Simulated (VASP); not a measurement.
Wanted: the native input for a VASP 6.6.1 run.

```
Task                   : single point
Functional             : PBE
Potentials or basis    : VASP PAW PBE potentials, release 64 (Ga_d, Si, S)
Cutoff                 : 500 eV
k mesh                 : 4 × 4 × 3
Occupations            : gaussian, width 0.15 eV
Spin                   : no spin polarisation
Dipole correction      : no
Further INCAR settings : ALGO = Normal; EDIFF = 1e-06; NBANDS = 26
```

The structure of Ga2SiS lies in POSCAR:

```
Ga2SiS
1.0
    3.5350120833     -3.5244022700      0.0000000000
    3.5350120833      3.5244022700      0.0000000000
    0.0000000000      0.0000000000      3.4023060459
Ga Si S
2 1 1
Direct
    0.0000000000      0.5000000000      0.0000000000
    0.5000000000      0.0000000000      0.0000000000
    0.0000000000      0.0000000000      0.0000000000
    0.5000000000      0.5000000000      0.0000000000
```

The cell was generated, and may not be a known phase.

These files were run (other wordings do the same):

INCAR

```
SYSTEM = Ga2SiS
PREC = Accurate ; ENCUT = 500
EDIFF = 1E-6 ; ISMEAR = 0
SIGMA = 0.15 ; LREAL = .False.
LASPH = .True. ; NELM = 120
ALGO = Normal ; ISIF = 2
LWAVE = .False. ; LCHARG = .True.
GGA = PE ; LELF = .True.
LVHAR = .True. ; NBANDS = 26
GGA_COMPAT = .False.
```

KPOINTS

```
Automatic mesh
0
Gamma
  4 4 3
  0 0 0
```

Potentials or basis: VASP PAW PBE potentials, release 64 (Ga_d, Si, S).

Command:

```sh
$ cat potpaw_PBE.64/Ga_d/POTCAR potpaw_PBE.64/Si/POTCAR potpaw_PBE.64/S/POTCAR > POTCAR
$ mpirun -np 1 vasp_std > vasp.out
```

Results of the run:

The pressure is -0.1 GPa and the band gap on the k mesh is zero (bands 18 and 19 overlap by 3.63 eV).

Caveat: the k points lie up to 0.62 Å⁻¹ apart, too coarse for converged energies and pressures of a metal.

Wall time 18 s on 1 thread of Intel Xeon 8481C, on a shared host, peak memory 0.19 GiB.
